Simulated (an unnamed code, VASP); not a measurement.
## One calculation of Cd, two programs

INCAR

```
SYSTEM = Cd
PREC = Accurate
ENCUT = 520
EDIFF = 1E-6
ISMEAR = -1
SIGMA = 0.03
LREAL = .False.
LASPH = .True.
NELM = 100
ALGO = Normal
ISIF = 2
LWAVE = .False.
LCHARG = .True.
GGA = PS
LELF = .True.
LVHAR = .True.
NBANDS = 19
```

The input KPOINTS:

```
Automatic mesh
0
Gamma
  14 14 6
  0 0 0
```

File POSCAR:

```
Cd
1.0
    2.8985945899      0.0000000000      0.0000000000
   -1.4492972950      2.5102565501      0.0000000000
    0.0000000000      0.0000000000      5.7667953561
Cd
2
Direct
    0.3333333333      0.6666666667      0.2500000000
    0.6666666667      0.3333333333      0.7500000000
```

Input for the unnamed code:

```yaml
crystal:
  lattice:
    - [2.8985945899, 0.0, 0.0]
    - [-1.449297295, 2.5102565501, 0.0]
    - [0.0, 0.0, 5.7667953561]
  atoms:
    - { symbol: Cd, position: [0.3333333333, 0.6666666667, 0.25] }
    - { symbol: Cd, position: [0.6666666667, 0.3333333333, 0.75] }
kpoints:
  mp_grid: { grid: [14, 14, 6] }
scf:
  occupations: { method: fermi_dirac, width: 0.03 }
hamiltonian:
  xc: pbesol
  pseudopotentials: { kind: all_electron, lapw: { basis_error: 0.00025 } }
output:
  forces: true
  stress: true
  eigenvalues: true
```

Change from the starting cell: volume scaled by 0.9405.

Alike in both runs: task single point; functional PBEsol; k mesh 14 × 14 × 6; occupations fermi-dirac, width 0.03 eV; no spin polarisation.

|  | VASP | unnamed code |
| --- | --- | --- |
| version | VASP 6.6.1 | unnamed code |
| potentials or method | VASP PAW PBE potentials, release 64 (Cd), cutoff 520 eV | all-electron LAPW, scalar-relativistic |

|  | VASP | unnamed code | unnamed code less VASP |
| --- | --- | --- | --- |
| pressure (GPa) | 1.8 | 1.3 | -0.44 |
| traceless stress, the component that is largest in VASP (GPa) | -1.53 | -1.31 | +0.215 |

VASP's potentials were made for PBE, not for PBEsol. The unnamed code ran all-electron here, and VASP with PAW potentials.

How long it took:

|  | unnamed code | VASP |
| --- | --- | --- |
| wall time | 27 s | not given |
| run on | 1 thread | 1 core |
| processor | Arm Neoverse V1 | Intel Xeon 6975P-C (Granite Rapids) |
| launch command | `dft run input.yaml --threads 1 --pin off --max-ram 2048MiB --backend cpu --events-out ev --progress --plain --runs-dir out` | `mpirun -np 1 vasp_std > vasp.out` |

Each time is that of a single run on a host shared with other jobs, which can slow it. A time includes anything else that the run computed. The unnamed code was a development build. These times show the scale of the cost.
